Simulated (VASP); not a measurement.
# H10C2S in VASP: a series of runs, part 3 of 3

VASP 6.6.1. Earlier steps stand in the parts before.

## (6) Relaxation of the atoms, PBE

Contents of INCAR:

```
ALGO = Normal
EDIFF = 1E-6
EDIFFG = -0.3
ENCUT = 520
GGA = PE
IBRION = 2
ISIF = 2
ISMEAR = -1
LASPH = T
LCHARG = F
LREAL = Auto
LWAVE = F
NELM = 100
NSW = 35
PREC = Accurate
SIGMA = 0.05
```

Contents of KPOINTS:

```
k-points
0
Gamma
  1 1 1
```

Contents of POSCAR:

```
H10C2S
1.0
    8.2327460000      0.0000000000      0.0000000000
    0.0000000000      8.2327460000      0.0000000000
    0.0000000000      0.0000000000      8.2327460000
S H C
3 30 6
Direct
    0.3213975000      0.2659778000      0.4453057000
   -0.0607274000      0.0704000000      0.0581909000
    0.7449905000      0.1510646000      0.6965834000
    0.3840124000      0.3181180000      0.5861314000
    0.4536842000      0.3075213000      0.3601853000
    0.0567345000      0.0829034000      0.1700725000
    0.0247341000      0.1511064000     -0.0542987000
    0.8349931000      0.2851378000      0.6767086000
    0.7755726000      0.0967842000      0.5462854000
    0.2807027000      0.3711899000     -0.0227418000
    0.4373067000      0.2346645000     -0.0823395000
    0.3905545000      0.2607119000      0.1270684000
    0.4874588000      0.4197512000      0.0173781000
    0.0852789000      0.5981859000      0.0769225000
    0.1168954000      0.7263438000      0.2480711000
    0.1489524000      0.8027608000      0.0484497000
    0.2856868000      0.6576339000      0.1318631000
    0.7571878000      0.6925231000      0.1129891000
    0.6851697000      0.5134135000      0.2101951000
    0.5498365000      0.6347908000      0.0932834000
    0.6241892000      0.7076871000      0.2826869000
    0.6807172000      0.7817151000      0.9326867000
    0.5862612000      0.7781835000      0.7383120000
    0.7557274000      0.6501773000      0.7784558000
    0.7833868000      0.8638377000      0.7611328000
    0.2563847000      0.9720068000      0.8592242000
    0.1372009000      0.8477166000      0.7285985000
    0.3511672000      0.8191213000      0.7393985000
    0.2703998000      0.9959174000      0.6448699000
    0.4294401000      0.9690206000      0.4688061000
    0.3852625000      0.7576457000      0.4780201000
    0.3528598000      0.8669175000      0.2943747000
    0.2242529000      0.9012197000      0.4646672000
    0.3990057000      0.3215794000      0.0098413000
    0.1592034000      0.6962311000      0.1263266000
    0.6540958000      0.6371036000      0.1747886000
    0.7015231000      0.7684784000      0.8026468000
    0.2537881000      0.9086905000      0.7430227000
    0.3479538000      0.8737008000      0.4264670000
```

Potentials or basis: VASP PAW PBE potentials, release 64 (S, H, C).

Launch:

```console
cat potpaw_PBE.64/S/POTCAR potpaw_PBE.64/H/POTCAR potpaw_PBE.64/C/POTCAR > POTCAR
mpirun -np 1 vasp_gam > vasp.out
```

It took 27 min on 1 thread of Intel Xeon 8259CL, shared host; peak memory 0.62 GiB.

Results (log left out):

```
Free energy                  : -177.5175 eV
Energy gained by relaxing    : 24.9 meV/atom
Ionic steps                  : 22
Pressure after relaxing      : 1.0 GPa
Largest force after relaxing : 0.289 eV/Å
Band gap on the k mesh       : 4.23 eV
```

Forces on the atoms (eV/Å):
```
S    0.050  0.055  0.075
S    0.002  0.076  0.055
S    0.016  0.050 -0.066
H   -0.037  0.003  0.006
H   -0.083  0.039  0.014
H   -0.028  0.035  0.021
H   -0.053 -0.025  0.042
H   -0.009  0.051 -0.071
H    0.013  0.029  0.014
H   -0.087  0.035 -0.014
H    0.059 -0.121 -0.113
H   -0.009 -0.082  0.043
H    0.059  0.020 -0.004
H   -0.135 -0.156 -0.083
H   -0.083 -0.070  0.105
H   -0.059  0.067 -0.054
H    0.083 -0.110  0.008
H    0.143  0.012 -0.021
H    0.073 -0.131  0.021
H   -0.055  0.014 -0.031
H    0.005  0.055  0.134
H   -0.010  0.066 -0.034
H   -0.021 -0.015 -0.046
H    0.023 -0.070  0.015
H    0.053 -0.007 -0.007
H    0.037  0.117  0.114
H    0.001  0.001 -0.020
H   -0.003 -0.005 -0.037
H    0.017  0.027 -0.043
H   -0.030 -0.014  0.014
H   -0.033  0.037  0.024
H    0.004  0.089 -0.093
H   -0.094  0.100  0.038
C   -0.030  0.002 -0.033
C   -0.061 -0.068  0.003
C    0.055 -0.052  0.088
C    0.010 -0.044 -0.092
C   -0.055 -0.020 -0.078
C    0.268  0.009  0.107
```

Stress tensor (GPa, compression positive):
```
 0.72 -0.04 -0.06
-0.04  0.99  0.07
-0.06  0.07  1.15
```

The path:
```csv
step,energy change (eV),largest force (eV/Å),pressure (GPa)
1,0.0000,0.9553,1.96
2,-0.0683,1.3016,1.29
3,-0.0734,1.0429,1.42
4,-0.1378,0.6846,1.23
5,-0.2431,0.8289,0.68
6,-0.3359,0.4542,0.97
7,-0.3979,0.8190,1.52
8,-0.4559,0.7973,1.60
9,-0.5655,0.8744,1.84
10,-0.4927,3.0598,2.25
11,-0.5856,1.5430,1.97
12,-0.6403,1.2648,1.83
13,-0.7469,0.7126,1.40
14,-0.6801,2.0696,0.52
15,-0.7678,1.1046,1.12
16,-0.8231,0.8370,0.95
17,-0.8907,0.6699,0.49
18,-0.9131,0.3027,0.62
19,-0.9173,0.5488,0.70
20,-0.9364,0.3772,0.86
21,-0.9517,0.3374,1.14
22,-0.9693,0.2889,0.95
```

Final structure:
```cif
data_structure
_symmetry_space_group_name_H-M 'P 1'
_symmetry_Int_Tables_number 1
_cell_length_a 8.2327
_cell_length_b 8.2327
_cell_length_c 8.2327
_cell_angle_alpha 90.000
_cell_angle_beta 90.000
_cell_angle_gamma 90.000
_cell_volume 558.00
loop_
_atom_site_label
_atom_site_type_symbol
_atom_site_fract_x
_atom_site_fract_y
_atom_site_fract_z
_atom_site_occupancy
S1 S 0.30716 0.34073 0.45442 1
S2 S 0.92763 0.09710 0.07486 1
S3 S 0.73546 0.18630 0.68319 1
H1 H 0.38516 0.31865 0.59680 1
H2 H 0.44678 0.31399 0.37273 1
H3 H 0.05570 0.08847 0.17709 1
H4 H 0.02261 0.14872 0.95186 1
H5 H 0.84015 0.30836 0.65289 1
H6 H 0.78098 0.10583 0.54778 1
H7 H 0.27924 0.36614 0.96871 1
H8 H 0.43356 0.22808 0.90406 1
H9 H 0.38801 0.24818 0.11409 1
H10 H 0.48727 0.40951 0.00900 1
H11 H 0.07677 0.58803 0.06894 1
H12 H 0.10652 0.71054 0.24508 1
H13 H 0.14480 0.79205 0.04949 1
H14 H 0.27676 0.64218 0.13159 1
H15 H 0.77175 0.68511 0.14154 1
H16 H 0.68511 0.50616 0.22805 1
H17 H 0.56321 0.63856 0.10809 1
H18 H 0.62919 0.70083 0.30364 1
H19 H 0.67655 0.79291 0.91323 1
H20 H 0.59433 0.77118 0.71318 1
H21 H 0.75175 0.63886 0.78127 1
H22 H 0.79538 0.84779 0.74150 1
H23 H 0.24499 0.96148 0.90411 1
H24 H 0.12703 0.86155 0.75372 1
H25 H 0.34191 0.83093 0.76254 1
H26 H 0.26186 0.02184 0.69617 1
H27 H 0.44024 0.95171 0.45129 1
H28 H 0.38908 0.73976 0.44427 1
H29 H 0.38793 0.85652 0.26369 1
H30 H 0.23571 0.88938 0.41452 1
C1 C 0.39705 0.31291 0.99878 1
C2 C 0.15121 0.68285 0.12354 1
C3 C 0.66276 0.63273 0.19534 1
C4 C 0.70430 0.76276 0.78721 1
C5 C 0.24419 0.91935 0.77877 1
C6 C 0.36312 0.85989 0.39362 1
```

Levels at points of the mesh, in eV from the valence-band top:
| k point | band 34 | band 35 | band 36 | band 37 | band 38 | band 39 |
| --- | --- | --- | --- | --- | --- | --- |
| (0.00, 0.00, 0.00) | -0.40 | -0.08 | 0.00 | 4.23 | 5.15 | 5.37 |

Caveat: the k points lie up to 0.76 Å⁻¹ apart; the relaxation stopped at a loose force limit of 0.3 eV/Å, so its end isn't a converged minimum.

## (7) The runs side by side

```csv
task,cell,gap on the mesh (eV),pressure (GPa),largest force (eV/Å)
single point,"as given, atomic positions A",4.41,-0.1,0.42
single point,"as given, atomic positions B",4.13,2.1,7.32
single point,"as given, atomic positions C",3.81,-0.9,7.00
single point,"as given, atomic positions D",4.16,-0.3,5.46
relaxation of the atoms,"atoms relaxed, atomic positions E",4.23,1.0,0.29
```

Alike in all rows: level PBE; potentials or basis VASP PAW PBE potentials, release 64 (S, H, C); no spin polarisation; k mesh 1 × 1 × 1; cutoff (eV) 520; smearing fermi-dirac 0.05 eV.

Caveats: all runs use coarse meshes; the atoms stand as in a frame of molecular dynamics (at least some runs); the relaxation stopped at a loose force limit of 0.3 eV/Å, so its end isn't a converged minimum (at least some runs).

Absolute energies hang on the potentials; compare differences alone.
